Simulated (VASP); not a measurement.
Wanted: the native input for a VASP 6.6.1 run.

| Quantity | Value |
| --- | --- |
| Task | single point |
| Functional | PBE |
| Potentials or basis | VASP PAW PBE potentials, release 64 (Fe) |
| Cutoff | 520 eV |
| k mesh | 3 × 3 × 6 |
| Occupations | fermi-dirac, width 0.1 eV |
| Spin | collinear spin, ferromagnetic start |
| Starting moments | [2.2, 2.2, 2.2, 2.2, 2.2, 2.2, 2.2, 2.2] μB |
| Dipole correction | no |
| Further INCAR settings | ALGO = Normal; EDIFF = 1e-06; NBANDS = 46 |

The structure of Fe lies in POSCAR:

```
Fe
1.0
    5.6600000000      0.0000000000      0.0000000000
    0.0000000000      5.6600000000      0.0000000000
    0.0000000000      0.0000000000      2.8300000000
Fe
8
Direct
   -0.0056833000     -0.0048406000     -0.0009132000
    0.2417354000      0.2438384000      0.4926197000
    0.0034800000      0.5062643000      0.0049859000
    0.2507444000      0.7550928000      0.5081980000
    0.4931853000     -0.0061777000      0.0150132000
    0.7515995000      0.2531233000      0.4827180000
    0.5041637000      0.4963981000      0.0142676000
    0.7429728000      0.7548735000      0.5172691000
```

One way to write it, as run:

INCAR

```
ALGO     = Normal         # electronic algorithm
EDIFF    = 1E-6           # SCF threshold, eV
ENCUT    = 520            # plane-wave cutoff, eV
GGA      = PE             # functional
ISIF     = 2              # what is computed and relaxed
ISMEAR   = -1             # smearing method
ISPIN    = 2              # spin polarisation
LASPH    = T              # aspherical terms in the spheres
LCHARG   = F              # write CHGCAR
LMAXMIX  = 4              # l up to which the mixer works
LORBIT   = 11             # projections on sites
LREAL    = F              # projectors in reciprocal space
LWAVE    = F              # write WAVECAR
MAGMOM   = 2.2 2.2 2.2 2.2 2.2 2.2 2.2 2.2 # initial moments
NBANDS   = 46             # bands
NELM     = 150            # most SCF steps
PREC     = Accurate       # precision mode
SIGMA    = 0.1            # smearing width, eV
```

KPOINTS

```
k-points
0
Gamma
  3 3 6
```

Potentials or basis: VASP PAW PBE potentials, release 64 (Fe).

Run with:

```sh
$ cat potpaw_PBE.64/Fe/POTCAR > POTCAR
$ mpirun -np 1 vasp_std > vasp.out
```

Results of the run:

| Property | Result |
| --- | --- |
| Pressure | -0.3 GPa |
| Largest force | 0.729 eV/Å |
| Net moment | 16.95 μB per cell |
| Site moments | Fe +2.07, +2.17, +2.18, +2.08 (each value once) μB |
| Valence electrons inside the program's atomic spheres | Fe 7.30, 7.25, 7.26 (each value once) |

Caveat: the k points lie up to 0.37 Å⁻¹ apart.

Run time: 12 min on 1 thread of Intel Xeon 8481C, with other jobs on the host, peak memory 0.32 GiB.
